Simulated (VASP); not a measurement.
# BaF2 (Fm-3m) in VASP: single point with PBEsol

Aim: the single point of BaF2 with PBEsol.

Everything below comes from runs of VASP 6.6.1. Logs are shortened: lines on timing, memory, paths and dates and some standing lists are left out, and cuts for length are marked.

### 1 The cell of the first run

Symmetry: Fm-3m, No. 225, cubic system. Conventional cell: a = 6.138 Å, b = 6.138 Å, c = 6.138 Å, α = 90.00°, β = 90.00°, γ = 90.00°. Ba (site symmetry m-3m) has 8 F at 2.66 Å within 3.5 Å. F (site symmetry -43m) has 4 Ba at 2.66 Å and 6 F at 3.07 Å within 3.5 Å.

### 2 Single point, PBEsol

Input file INCAR:

```
PREC = Accurate ; ENCUT = 1350
EDIFF = 1E-6 ; ISMEAR = -1
SIGMA = 0.02 ; LREAL = F
LASPH = T ; NELM = 120
ALGO = Normal ; ISIF = 2
LWAVE = F ; LCHARG = F
GGA = PS ; NBANDS = 19
GGA_COMPAT = F
```

Input file KPOINTS:

```
regular mesh
0
Gamma
  6 6 6
```

Input file POSCAR:

```
BaF2
1.0
    0.0000000000      3.0689728755      3.0689728755
    3.0689728755      0.0000000000      3.0689728755
    3.0689728755      3.0689728755      0.0000000000
Ba F
1 2
Direct
    0.0000000000      0.0000000000      0.0000000000
    0.2500000000      0.2500000000      0.2500000000
    0.7500000000      0.7500000000      0.7500000000
```

Potentials or basis: VASP PAW PBE potentials, release 64 (Ba_sv, F_h).

On the command line:

```console
> cat potpaw_PBE.64/Ba_sv/POTCAR potpaw_PBE.64/F_h/POTCAR > POTCAR
> mpirun -np 1 vasp_std > vasp.out
```

OUTCAR:

```text
PREC = Accurate
   ENCUT = 1350
   EDIFF = 1E-6
   ISMEAR = -1
   LREAL = F
   LASPH = T
   NELM = 120
   ISIF = 2
   GGA = PS

 ion  position               nearest neighbor table
   1  0.000  0.000  0.000-   3 2.66   3 2.66   3 2.66   2 2.66   3 2.66   2 2.66   2 2.66   2 2.66

   2  0.250  0.250  0.250-   1 2.66   1 2.66   1 2.66   1 2.66
   3  0.750  0.750  0.750-   1 2.66   1 2.66   1 2.66   1 2.66

  LATTYP: Found a face centered cubic cell.
 ALAT       =     6.1379457510

  Lattice vectors:

 A1 = (   0.0000000000,   3.0689728755,   3.0689728755)
 A2 = (   3.0689728755,   0.0000000000,   3.0689728755)
 A3 = (   3.0689728755,   3.0689728755,   0.0000000000)

Analysis of symmetry for initial positions (statically):
=====================================================================
 Subroutine PRICEL returns:
 Original cell was already a primitive cell.

 Routine SETGRP: Setting up the symmetry group for a
 face centered cubic supercell.

 Subroutine GETGRP returns: Found 48 space group operations
 (whereof 48 operations were pure point group operations)
 out of a pool of 48 trial point group operations.

The static configuration has the point symmetry O_h .

Analysis of symmetry for dynamics (positions and initial velocities):
=====================================================================
 Subroutine PRICEL returns:
 Original cell was already a primitive cell.

 Routine SETGRP: Setting up the symmetry group for a
 face centered cubic supercell.

 Subroutine GETGRP returns: Found 48 space group operations
 (whereof 48 operations were pure point group operations)
 out of a pool of 48 trial point group operations.

The dynamic configuration has the point symmetry O_h .

 Subroutine INISYM returns: Found 48 space group operations
 (whereof 48 operations are pure point group operations),
 and found     1 'primitive' translations

----------------------------------------------------------------------------------------

                                     Primitive cell

  volume of cell :      57.8108

  direct lattice vectors                    reciprocal lattice vectors
     0.000000000  3.068972876  3.068972876    -0.162920958  0.162920958  0.162920958
     3.068972876  0.000000000  3.068972876     0.162920958 -0.162920958  0.162920958
     3.068972876  3.068972876  0.000000000     0.162920958  0.162920958 -0.162920958

  length of vectors
     4.340183063  4.340183063  4.340183063     0.282187376  0.282187376  0.282187376

  position of ions in fractional coordinates (direct lattice)
     0.000000000  0.000000000  0.000000000
     0.250000000  0.250000000  0.250000000
     0.750000000  0.750000000  0.750000000

  ion indices of the primitive-cell ions
   primitive index   ion index
                 1           1
                 2           2
                 3           3

----------------------------------------------------------------------------------------

 KPOINTS: regular mesh

Automatic generation of k-mesh.
 Grid dimensions read from file:
 generate k-points for:    6    6    6

 Generating k-lattice:

  Cartesian coordinates                     Fractional coordinates (reciprocal lattice)
    -0.027153493  0.027153493  0.027153493     0.166666667  0.000000000  0.000000000
     0.027153493 -0.027153493  0.027153493     0.000000000  0.166666667  0.000000000
     0.027153493  0.027153493 -0.027153493     0.000000000  0.000000000  0.166666667

  Length of vectors
     0.047031229  0.047031229  0.047031229

  Shift w.r.t. Gamma in fractional coordinates (k-lattice)
     0.000000000  0.000000000  0.000000000

 Subroutine IBZKPT returns following result:
 ===========================================

 Found     16 irreducible k-points:

 Following reciprocal coordinates:
            Coordinates               Weight
  0.000000  0.000000  0.000000      1.000000
  0.166667  0.000000  0.000000      8.000000
  0.333333  0.000000  0.000000      8.000000
  0.500000  0.000000  0.000000      4.000000
  0.166667  0.166667  0.000000      6.000000
  0.333333  0.166667  0.000000     24.000000
[... 8 lines left out ...]
 -0.333333  0.333333  0.166667     24.000000
 -0.333333  0.500000  0.166667     12.000000
   k-points           NKPTS =     16   k-points in BZ     NKDIM =     16   number of bands    NBANDS=     19
   number of dos      NEDOS =    301   number of ions     NIONS =      3
   total plane-waves  NPLWV = 157464
   dimension x,y,z NGX =    54 NGY =   54 NGZ =   54
   dimension x,y,z NGXF=   108 NGYF=  108 NGZF=  108
   ions per type =               1   2
   NGX,Y,Z   is equivalent  to a cutoff of  20.68, 20.68, 20.68 a.u.
   NGXF,Y,Z  is equivalent  to a cutoff of  41.37, 41.37, 41.37 a.u.
 SYSTEM =  unknown system
   PREC   = accura    normal or accurate (medium, high low for compatibility)
   ISTART =      0    job   : 0-new  1-cont  2-samecut
   ICHARG =      2    charge: 1-file 2-atom 10-const
   ISPIN  =      1    spin polarized calculation?
   LNONCOLLINEAR =      F non collinear calculations
   LSORBIT =      F    spin-orbit coupling
   LASPH  =      T    aspherical Exc in radial PAW
   ENCUT  = 1350.0 eV  99.22 Ry    9.96 a.u.  13.00 13.00 13.00*2*pi/ulx,y,z
   NELM   =    120;   NELMIN=  2; NELMDL= -5     # of ELM steps
   EDIFF  = 0.1E-05   stopping-criterion for ELM
   LREAL  =      F    real-space projection
   EDIFFG = 0.1E-04   stopping-criterion for IOM
   NSW    =      0    number of steps for IOM
   IBRION =     -1    ionic relax: 0-MD 1-quasi-New 2-CG
   NFREE  =      0    steps in history (QN), initial steepest desc. (CG)
   ISIF   =      2    stress and relaxation
   ISYM   =      2    0-nonsym 1-usesym 2-fastsym
   POTIM  = 0.5000    time-step for ionic-motion
   TEBEG  =    0.0;   TEEND  =   0.0 temperature during run
   PSTRESS=    0.0 pullay stress
   NELECT =      24.0000    total number of electrons
   NUPDOWN=      -1.0000    fix difference up-down
   EMIN   =  10.00;   EMAX   =-10.00  energy-range for DOS
   EFERMI =   0.00;   METHOD = LEGACY
   ISMEAR =    -1;   SIGMA  =   0.02  broadening in eV -4-tet -1-fermi 0-gaus
   EFERMI_NEDOS =   21; number of points for ismear=-14 and -15
   IALGO  =     38    algorithm
   IMIX   =      4    mixing-type and parameters
     AMIX     =   0.40;   BMIX     =  1.00
     AMIX_MAG =   1.60;   BMIX_MAG =  1.00
  volume/ion in A,a.u.               =      19.27       130.04
  Fermi-wavevector in a.u.,A,eV,Ry     =   1.221262  2.307851 20.292831  1.491481
  Thomas-Fermi vector in A             =   2.356451
   LORBIT       =      0    0 simple, 1 ext, 2 COOP (PROOUT), +10 PAW based schemes
   GGA     = PS    functional components
   LHFCALC =     F    Hartree Fock is set to
   AEXX    =    0.0000 exact exchange contribution
   IVDW    =     0    specifies the selected vdW correction
   LEPSILON=     F    determine dielectric tensor
   LRPA    =     F    only Hartree local field effects (RPA)
 non-spin polarized calculation
  energy-cutoff  :     1350.00
  volume of cell :       57.81
 maximum number of plane-waves:      6532
 NGX is ok and might be reduce to    54

 number of electron      23.9999999 magnetization

 Free energy of the ion-electron system (eV)
  ---------------------------------------------------
  ext. energy  EPLUGINS =         0.00000000
  ---------------------------------------------------
  free energy    TOTEN  =       -17.64765780 eV

  energy without entropy =      -17.64765780  energy(sigma->0) =      -17.64765780

 E-fermi :  -1.2184     XC(G=0):  -9.0571

 val. band max:       -1.7841242163   @ k =  -0.1667   0.1667   0.0000
 cond. band min:       4.9892114420   @ k =   0.0000   0.0000   0.0000
 fundamental gap:      6.7733356583
 Fermi energy:        -1.2184469314

 k-point     1 :       0.0000    0.0000    0.0000
  band No.  band energies     occupation
      1     -24.7718      2.00000
      2     -20.6237      2.00000
      3     -20.5370      2.00000
      4      -9.5540      2.00000
      5      -9.5540      2.00000
      6      -9.5540      2.00000
[... 11 lines left out ...]
     18       9.8031      0.00000
     19      13.7698      0.00000

 k-point     2 :       0.1667    0.0000    0.0000
  band No.  band energies     occupation
      1     -24.7120      2.00000
      2     -20.6567      2.00000
      3     -20.6095      2.00000
      4      -9.6087      2.00000
      5      -9.6024      2.00000
      6      -9.6024      2.00000
[... 11 lines left out ...]
     18       9.8263      0.00000
     19      12.7144      0.00000

 k-point     3 :       0.3333    0.0000    0.0000
  band No.  band energies     occupation
      1     -24.5843      2.00000
      2     -20.8069      2.00000
      3     -20.6788      2.00000
      4      -9.6991      2.00000
      5      -9.6948      2.00000
      6      -9.6948      2.00000
[... 11 lines left out ...]
     18       9.9141      0.00000
     19      11.8457      0.00000

 k-point     4 :       0.5000    0.0000    0.0000
  band No.  band energies     occupation
      1     -24.5158      2.00000
      2     -20.8990      2.00000
      3     -20.7015      2.00000
      4      -9.7390      2.00000
      5      -9.7390      2.00000
      6      -9.7365      2.00000
[... 231 lines left out ...]
     18      10.8428      0.00000
     19      12.8350      0.00000

 k-point    15 :      -0.3333    0.3333    0.1667
  band No.  band energies     occupation
      1     -24.4476      2.00000
      2     -20.8814      2.00000
      3     -20.8315      2.00000
      4      -9.9599      2.00000
      5      -9.6977      2.00000
      6      -9.6969      2.00000
[... 11 lines left out ...]
     18      11.7896      0.00000
     19      12.4437      0.00000

 k-point    16 :      -0.3333    0.5000    0.1667
  band No.  band energies     occupation
      1     -24.4240      2.00000
      2     -20.9298      2.00000
      3     -20.8200      2.00000
      4     -10.0244      2.00000
      5      -9.8459      2.00000
      6      -9.5206      2.00000
[... 11 lines left out ...]
     18      12.8791      0.00000
     19      13.1250      0.00000

------------------------ aborting loop because EDIFF is reached ----------------------------------------

  FORCE on cell =-STRESS in cart. coord.  units (eV):
  Direction    XX          YY          ZZ          XY          YZ          ZX
  --------------------------------------------------------------------------------------
  -------------------------------------------------------------------------------------
  Total        0.6081759      0.6081759      0.6081759      0.0000000      0.0000000      0.0000000
  in kB       16.8550721     16.8550721     16.8550721      0.0000000      0.0000000      0.0000000
  external PRESSURE =      16.8550721 kB  Pullay stress =       0.0000000 kB

 VOLUME and BASIS-vectors are now :
 -----------------------------------------------------------------------------
  energy-cutoff  :     1350.00
  volume of cell :       57.81
      direct lattice vectors                 reciprocal lattice vectors
     0.000000000  3.068972876  3.068972876    -0.162920958  0.162920958  0.162920958
     3.068972876  0.000000000  3.068972876     0.162920958 -0.162920958  0.162920958
     3.068972876  3.068972876  0.000000000     0.162920958  0.162920958 -0.162920958

 POSITION                                       TOTAL-FORCE (eV/Angst)
 -----------------------------------------------------------------------------------
      0.00000      0.00000      0.00000         0.000000      0.000000      0.000000
      1.53449      1.53449      1.53449         0.000000     -0.000000     -0.000000
      4.60346      4.60346      4.60346        -0.000000      0.000000     -0.000000
 -----------------------------------------------------------------------------------
    total drift:                                0.000000      0.000000      0.000000

  FREE ENERGIE OF THE ION-ELECTRON SYSTEM (eV)
  ---------------------------------------------------
  free  energy   TOTEN  =       -17.6476577973 eV

  energy  without entropy=      -17.6476577973  energy(sigma->0) =      -17.64765780
```

Wall time 1.8 min (1 thread of Intel Xeon Platinum 8375C at 2.90GHz (Ice Lake), shared host); peak memory 0.42 GiB.

What came out:

```
Free energy            : -17.6477 eV
Pressure               : 1.7 GPa
Band gap on the k mesh : 6.77 eV (least direct gap 6.85 eV)
```

Caveat: the PAW data sets were made with another functional, which shifts forces and pressure a little; spin-orbit coupling is left out, which moves the levels of the heavy elements. A k mesh can miss the band edges.
